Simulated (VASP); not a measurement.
The system is SrTiO3.

```
CELL_PARAMETERS angstrom
3.91270 0.00000 0.00000
0.00000 3.91270 0.00000
0.00000 0.00000 3.91270
ATOMIC_POSITIONS crystal
Sr 0.00000 0.00000 0.00000
Ti 0.50000 0.50000 0.50000
O 0.50000 0.00000 0.50000
O 0.50000 0.50000 0.00000
O 0.00000 0.50000 0.50000
```

```yaml
Program: VASP 6.6.1
Task: relaxation of cell and atoms
Functional: r2SCAN
Potentials_or_basis: VASP PAW PBE potentials, release 64 (Sr_sv, Ti_sv, O)
Cutoff: 600 eV
k_mesh: 6 × 6 × 6
Occupations: gaussian, width 0.02 eV
Spin: no spin polarisation
Hubbard_terms: Ti d U = 4.0 eV
```

At the start: pressure 3.8 GPa; volume 11.98 Å³/atom.

Question: Where does the relaxation end?

Answer: Over 3 steps the energy falls by 2.8 meV/atom and the volume is 12.22 Å³/atom (+2.0 %); space group Pm-3m (No. 221, to 0.1 Å) before and after.

Step by step:
```tsv
step	energy change (eV)	largest force (eV/Å)	pressure (GPa)	volume (Å³)
1	0.0000	0.0000	3.78	59.90
2	0.0009	0.0000	-3.66	62.39
3	-0.0140	0.0000	0.00	61.11
```

Final structure:
```xyz
5
Lattice="3.9388 0.0000 0.0000 0.0000 3.9388 0.0000 0.0000 0.0000 3.9388" Properties=species:S:1:pos:R:3 pbc="T T T"
Sr    0.0000    0.0000    0.0000
Ti    1.9694    1.9694    1.9694
O     1.9694    0.0000    1.9694
O     1.9694    1.9694    0.0000
O     0.0000    1.9694    1.9694
```

Caveat: the PAW data sets were made with another functional, which shifts forces and pressure a little.

The r2SCAN+U cell relaxation behind this (5 atoms in its input) needed 3.1 min on one MPI rank of Intel Xeon Platinum 8488C (Sapphire Rapids). The command was `mpirun -np 1 vasp_std > vasp.out`. The host was shared with other jobs, which can slow a run.
